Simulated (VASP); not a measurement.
Sc2NF3:

```
CELL_PARAMETERS angstrom
3.80000 0.00000 0.00000
0.00000 3.80000 0.00000
0.00000 0.00000 5.40000
ATOMIC_POSITIONS crystal
Sc 0.50000 0.00000 0.77000
Sc 0.00000 0.50000 0.23000
N 0.00000 0.00000 0.00000
F 0.50000 0.50000 0.00000
F 0.00000 0.00000 0.50000
F 0.50000 0.50000 0.50000
```

* Program: VASP 6.6.1
* Task: relaxation of cell and atoms
* Functional: PBE
* Potentials or basis: VASP PAW PBE potentials, release 64 (Sc_sv, N, F)
* Cutoff: 600 eV
* k mesh: 3 × 3 × 2
* Occupations: gaussian, width 0.15 eV
* Spin: no spin polarisation

At the start: pressure -13.1 GPa; volume 13.00 Å³/atom.

Question: Where does the relaxation end?

Answer: Over 5 steps the energy falls by 92.9 meV/atom and the volume is 11.64 Å³/atom (-10.5 %); space group P-4m2 (No. 115, to 0.1 Å) before and after.

Step by step:
| step | energy change (eV) | largest force (eV/Å) | pressure (GPa) | volume (Å³) |
| --- | --- | --- | --- | --- |
| 1 | 0.0000 | 2.0824 | -13.09 | 77.98 |
| 2 | -0.4656 | 0.6617 | 8.22 | 66.60 |
| 3 | -0.5528 | 0.2739 | 0.65 | 69.51 |
| 4 | -0.5527 | 0.2265 | 1.02 | 69.34 |
| 5 | -0.5575 | 0.0337 | 0.39 | 69.82 |

Final structure:
```
CELL_PARAMETERS angstrom
3.65484 0.00000 0.00000
0.00000 3.65484 0.00000
0.00000 0.00000 5.22685
ATOMIC_POSITIONS crystal
Sc 0.50000 0.00000 0.78610
Sc 0.00000 0.50000 0.21390
N 0.00000 0.00000 0.00000
F 0.50000 0.50000 0.00000
F 0.00000 0.00000 0.50000
F 0.50000 0.50000 0.50000
```

Caveat: the k points lie up to 0.60 Å⁻¹ apart in the final cell; the relaxation stopped at a loose force limit of 0.08 eV/Å, so its end isn't a converged minimum.

The PBE cell relaxation behind this (6 atoms in its input) needed 2 min of wall time on one MPI rank of Intel Xeon 8481C. Launch command: `mpirun -np 1 vasp_std > vasp.out`. The host was shared with other jobs, which can slow a run.
